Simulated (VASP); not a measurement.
# CuO (C2/c) in VASP: single point with PBE+U

Aim: the single point of CuO with PBE+U.

Everything below comes from runs of VASP 6.6.1. Logs are shortened: lines on timing, memory, paths and dates and some standing lists are left out, and cuts for length are marked.

### 1 The cell of the first run

The structure is monoclinic, space group C2/c (No. 15). Conventional cell: a = 4.598 Å, b = 3.460 Å, c = 5.151 Å, α = 90.00°, β = 98.28°, γ = 90.00°. Cu (site symmetry -1) has 4 O at 1.94 to 1.95 Å within 2.6 Å. O (site symmetry 2) has 4 Cu at 1.94 to 1.95 Å and 2 O at 2.62 Å within 2.7 Å.

### 2 Single point, PBE+U, collinear spin

File INCAR:

```
SYSTEM = CuO
  ALGO = Normal
  EDIFF = 1E-6
  ENCUT = 600
  GGA = PE
  GGA_COMPAT = .FALSE.
  ISIF = 2
  ISMEAR = 0
  ISPIN = 2
  LASPH = .TRUE.
  LCHARG = .TRUE.
  LDAU = .TRUE.
  LDAUJ = 0 0
  LDAUL = 2 -1
  LDAUPRINT = 1
  LDAUTYPE = 2
  LDAUU = 4 0
  LELF = .TRUE.
  LMAXMIX = 4
  LORBIT = 11
  LREAL = .FALSE.
  LVHAR = .TRUE.
  LWAVE = .FALSE.
  MAGMOM = 0.67 0.67 0 0
  NBANDS = 29
  NELM = 200
  PREC = Accurate
  SIGMA = 0.05
```

File KPOINTS:

```
k-points
0
G
  8 8 4
  0 0 0
```

File POSCAR:

```
CuO
1.0
    2.2987441138     -1.7298527708      0.0212374116
    2.2987441138      1.7298527708      0.0212374116
   -0.7885131370      0.0000000000      5.0901662070
Cu O
2 2
Direct
    0.0000000000      0.5000000000      0.0000000000
    0.5000000000      0.0000000000      0.5000000000
    0.5673458785      0.4326541215      0.2500000000
    0.4326541215      0.5673458785      0.7500000000
```

Potentials or basis: VASP PAW PBE potentials, release 64 (Cu, O).

Started as:

```
> cat potpaw_PBE.64/Cu/POTCAR potpaw_PBE.64/O/POTCAR > POTCAR
> mpirun -np 1 vasp_std > vasp.out
```

OUTCAR:

```text
SYSTEM = CuO
   EDIFF = 1E-6
   ENCUT = 600
   GGA = PE
   ISIF = 2
   ISMEAR = 0
   ISPIN = 2
   LASPH = .TRUE.
   LORBIT = 11
   LREAL = .FALSE.
   NELM = 200
   PREC = Accurate

 ion  position               nearest neighbor table
   1  0.000  0.500  0.000-   3 1.94   4 1.94   4 1.95   3 1.95
   2  0.500  0.000  0.500-   4 1.94   3 1.94   4 1.95   3 1.95
   3  0.567  0.433  0.250-   2 1.94   1 1.94   2 1.95   1 1.95
   4  0.433  0.567  0.750-   1 1.94   2 1.94   2 1.95   1 1.95

  LATTYP: Found a base centered monoclinic cell.
 ALAT       =     4.5976844295
 B/A-ratio  =     0.7524886918
 C/A-ratio  =     1.1203200563
 COS(beta)  =    -0.1439472950

  Lattice vectors:

 A1 = (   2.2987441138,  -1.7298527708,   0.0212374116)
 A2 = (   2.2987441138,   1.7298527708,   0.0212374116)
 A3 = (  -0.7885131370,   0.0000000000,   5.0901662070)

Analysis of symmetry for initial positions (statically):
=====================================================================
 Subroutine PRICEL returns:
 Original cell was already a primitive cell.

 Routine SETGRP: Setting up the symmetry group for a
 base centered monoclinic supercell.

 Subroutine GETGRP returns: Found  4 space group operations
 (whereof  2 operations were pure point group operations)
 out of a pool of  4 trial point group operations.

The static configuration has the point symmetry S_2 .
 The point group associated with its full space group is C_2h.

Analysis of symmetry for dynamics (positions and initial velocities):
=====================================================================
 Subroutine PRICEL returns:
 Original cell was already a primitive cell.

 Routine SETGRP: Setting up the symmetry group for a
 base centered monoclinic supercell.
[... 224 lines left out ...]
  o =  0.9566  v =  0.8613  0.1609  0.4429 -0.1732  0.0785  0.0000  0.0000  0.0000  0.0000  0.0000      0.0000  0.0000  0.0000  0.0000  0.0000  0.0000  0.0000  0.0000  0.0000  0.0000
  o =  0.9654  v =  0.0000  0.0000  0.0000  0.0000  0.0000 -0.1002  0.0222  0.0946  0.2728  0.9519      0.0000  0.0000  0.0000  0.0000  0.0000  0.0000  0.0000  0.0000  0.0000  0.0000
  o =  0.9669  v =  0.0000  0.0000  0.0000  0.0000  0.0000  0.1356 -0.7913  0.2780  0.5083 -0.1406      0.0000  0.0000  0.0000  0.0000  0.0000  0.0000  0.0000  0.0000  0.0000  0.0000
  o =  0.9731  v =  0.0966 -0.7548  0.2980  0.5723  0.0689  0.0000  0.0000  0.0000  0.0000  0.0000      0.0000  0.0000  0.0000  0.0000  0.0000  0.0000  0.0000  0.0000  0.0000  0.0000
  o =  0.9737  v = -0.1280  0.2036  0.0611  0.1430  0.9581  0.0000  0.0000  0.0000  0.0000  0.0000      0.0000  0.0000  0.0000  0.0000  0.0000  0.0000  0.0000  0.0000  0.0000  0.0000
  o =  0.9759  v =  0.0000  0.0000  0.0000  0.0000  0.0000 -0.4896  0.1562  0.8433 -0.1166 -0.1056      0.0000  0.0000  0.0000  0.0000  0.0000  0.0000  0.0000  0.0000  0.0000  0.0000
  o =  0.9797  v =  0.4787 -0.1532 -0.8432  0.1406  0.1293  0.0000  0.0000  0.0000  0.0000  0.0000      0.0000  0.0000  0.0000  0.0000  0.0000  0.0000  0.0000  0.0000  0.0000  0.0000
  o =  1.0297  v =  0.0578  0.5827  0.0207  0.7761 -0.2333  0.0000  0.0000  0.0000  0.0000  0.0000      0.0000  0.0000  0.0000  0.0000  0.0000  0.0000  0.0000  0.0000  0.0000  0.0000

 number of electron      33.9999996 magnetization       1.9906934

 Free energy of the ion-electron system (eV)
  ---------------------------------------------------
  ext. energy  EPLUGINS =         0.00000000
  ---------------------------------------------------
  free energy    TOTEN  =       -17.13030974 eV

  energy without entropy =      -17.12999575  energy(sigma->0) =      -17.13015275

 E-fermi :   5.5068     XC(G=0): -11.8478

 val. band max:        5.4536415531   @ k =   0.5000   0.3750   0.0000
 cond. band min:       5.5221563269   @ k =  -0.3750   0.3750   0.0000
 fundamental gap:      0.0685147738
 Fermi energy:         5.5068495692

 spin component 1

 k-point     1 :       0.0000    0.0000    0.0000
  band No.  band energies     occupation
      1     -14.2589      1.00000
      2     -12.9027      1.00000
      3      -2.9470      1.00000
      4      -1.7308      1.00000
      5      -1.3427      1.00000
      6       0.3418      1.00000
[... 1529 lines left out ...]
     28      25.4825      0.00000
     29      27.0787      0.00000

 [... further k-points ...]

------------------------ aborting loop because EDIFF is reached ----------------------------------------

  FORCE on cell =-STRESS in cart. coord.  units (eV):
  Direction    XX          YY          ZZ          XY          YZ          ZX
  --------------------------------------------------------------------------------------
  -------------------------------------------------------------------------------------
  Total        1.6535722      1.7463054      1.5463245      0.0000000      0.0000000      0.1300348
  in kB       65.3508008     69.0157067     61.1122665      0.0000000      0.0000000      5.1391036
  external PRESSURE =      65.1595913 kB  Pullay stress =       0.0000000 kB

 VOLUME and BASIS-vectors are now :
 -----------------------------------------------------------------------------
  energy-cutoff  :      600.00
  volume of cell :       40.54
      direct lattice vectors                 reciprocal lattice vectors
     2.298744114 -1.729852771  0.021237412     0.217199226 -0.289041940  0.033646140
     2.298744114  1.729852771  0.021237412     0.217199226  0.289041940  0.033646140
    -0.788513137  0.000000000  5.090166207    -0.001812416  0.000000000  0.196176479

 POSITION                                       TOTAL-FORCE (eV/Angst)
 -----------------------------------------------------------------------------------
      1.14937      0.86493      0.01062         0.000000      0.000000     -0.000000
      0.75512     -0.86493      2.55570         0.000000      0.000000     -0.000000
      2.10162     -0.23300      1.29378        -0.000000     -0.003147     -0.000000
      1.70736      0.23300      3.83886         0.000000      0.003147      0.000000
 -----------------------------------------------------------------------------------
    total drift:                               -0.000000     -0.000000     -0.000000

  FREE ENERGIE OF THE ION-ELECTRON SYSTEM (eV)
  ---------------------------------------------------
  free  energy   TOTEN  =       -17.1303097383 eV

  energy  without entropy=      -17.1299957522  energy(sigma->0) =      -17.13015275

 total charge

# of ion       s       p       d       tot
------------------------------------------
    1        0.386   0.402   9.147   9.935
    2        0.386   0.402   9.147   9.935
    3        1.554   3.449   0.000   5.003
    4        1.554   3.449   0.000   5.003
--------------------------------------------------
tot          3.879   7.701  18.295  29.875

 magnetization (x)

# of ion       s       p       d       tot
------------------------------------------
    1       -0.004   0.003   0.657   0.656
    2       -0.004   0.003   0.657   0.656
    3        0.020   0.279   0.000   0.299
    4        0.020   0.279   0.000   0.299
--------------------------------------------------
tot          0.033   0.564   1.314   1.911
```

OSZICAR:

```text
N       E                     dE             d eps       ncg     rms          rms(c)
DAV:   1     0.319232623980E+03    0.31923E+03   -0.17175E+04 10126   0.207E+03
DAV:   2     0.216780349421E+02   -0.29755E+03   -0.26726E+03  9137   0.403E+02
DAV:   3    -0.197611989204E+02   -0.41439E+02   -0.38832E+02 10109   0.150E+02
DAV:   4    -0.210784610790E+02   -0.13173E+01   -0.13082E+01 10988   0.294E+01
DAV:   5    -0.210997540629E+02   -0.21293E-01   -0.21291E-01 10607   0.360E+00    0.158E+01
DAV:   6    -0.176271950378E+02    0.34726E+01   -0.17707E+01 12756   0.126E+02    0.910E+00
DAV:   7    -0.169871632796E+02    0.64003E+00   -0.46211E+00 11762   0.702E+01    0.262E+00
DAV:   8    -0.171274857130E+02   -0.14032E+00   -0.69821E-01 13850   0.951E+00    0.255E+00
DAV:   9    -0.171105106398E+02    0.16975E-01   -0.12247E-01 13071   0.185E+01    0.145E+00
DAV:  10    -0.171265995802E+02   -0.16089E-01   -0.73362E-02 15136   0.561E+00    0.138E+00
DAV:  11    -0.171293828237E+02   -0.27832E-02   -0.27942E-02 13275   0.775E+00    0.109E-01
DAV:  12    -0.171302820102E+02   -0.89919E-03   -0.59678E-03 12207   0.701E-01    0.651E-02
DAV:  13    -0.171302982461E+02   -0.16236E-04   -0.10556E-04 13799   0.232E-01    0.506E-02
DAV:  14    -0.171302926349E+02    0.56112E-05   -0.39780E-05 14232   0.123E-01    0.265E-02
DAV:  15    -0.171303075897E+02   -0.14955E-04   -0.12422E-05 13947   0.113E-01    0.107E-02
DAV:  16    -0.171303095460E+02   -0.19563E-05   -0.28890E-06  9654   0.632E-02    0.156E-03
DAV:  17    -0.171303097383E+02   -0.19224E-06   -0.22769E-06  6553   0.130E-02
   1 F= -.17130310E+02 E0= -.17130153E+02  d E =-.313986E-03  mag=     1.9906
```

Wall time 5.2 min (1 thread of Oxide Virtual Turin-like, shared host); peak memory 0.25 GiB.

Results:

| Item | Value |
| --- | --- |
| Free energy | -17.1303 eV |
| Pressure | 6.5 GPa |
| Largest force | 0.003 eV/Å |
| Band gap on the k mesh | zero (filled and empty bands overlap) |
| Net moment | 1.99 μB per cell |
| Site moments | Cu +0.66; O +0.30 μB |
| Valence electrons inside the program's atomic spheres | Cu 9.94; O 5.00 |

Forces in eV/Å, atoms in the order of the input:
```
Cu   0.000  0.000  0.000
Cu   0.000  0.000  0.000
O    0.000 -0.003  0.000
O    0.000  0.003  0.000
```

Levels at points of the mesh, in eV from the Fermi level:
Spin up:
```tsv
k point	band 16	band 17	band 18	band 19	band 20	band 21
(0.00, 0.00, 0.00)	-2.49	-0.64	-0.09	1.64	6.45	8.03
(0.50, 0.00, 0.00)	-2.11	-1.00	-0.70	4.70	6.65	7.00
(0.50, 0.50, 0.00)	-2.68	-1.79	0.06	3.42	7.44	8.53
(0.00, 0.00, 0.50)	-2.11	-0.80	-0.80	3.94	3.94	11.81
(0.50, 0.00, 0.50)	-2.77	-1.33	-0.30	5.25	6.60	8.34
(0.50, 0.50, 0.50)	-2.44	-1.87	-1.87	5.17	5.17	9.32
```
Spin down:
```
           k point  band 14  band 15  band 16  band 17  band 18  band 19
(0.00, 0.00, 0.00)    -2.41    -2.32    -1.89     1.30     1.93     2.11
(0.50, 0.00, 0.00)    -2.51    -2.27    -1.57     1.34     1.54     4.80
(0.50, 0.50, 0.00)    -3.19    -2.14    -1.42     0.03     2.38     3.41
(0.00, 0.00, 0.50)    -3.15    -1.58    -1.58     1.46     1.46     4.25
(0.50, 0.00, 0.50)    -2.64    -2.31    -2.26     0.91     1.84     5.39
(0.50, 0.50, 0.50)    -2.54    -1.85    -1.85     0.90     0.90     5.21
```

Eigenvalues of the final occupation matrices:
```csv
site,spin,trace,eigenvalues
site 1 d,1,4.91,0.96 0.97 0.97 0.98 1.03
site 1 d,2,4.26,0.40 0.95 0.97 0.97 0.98
site 2 d,1,4.91,0.96 0.97 0.97 0.98 1.03
site 2 d,2,4.26,0.40 0.95 0.97 0.97 0.98
```

Caveat: the cell stands under pressure; semilocal functionals underestimate gaps, and a narrow one can read as zero.

The gap in the log of VASP goes by the Fermi energy; the results here count the filled bands.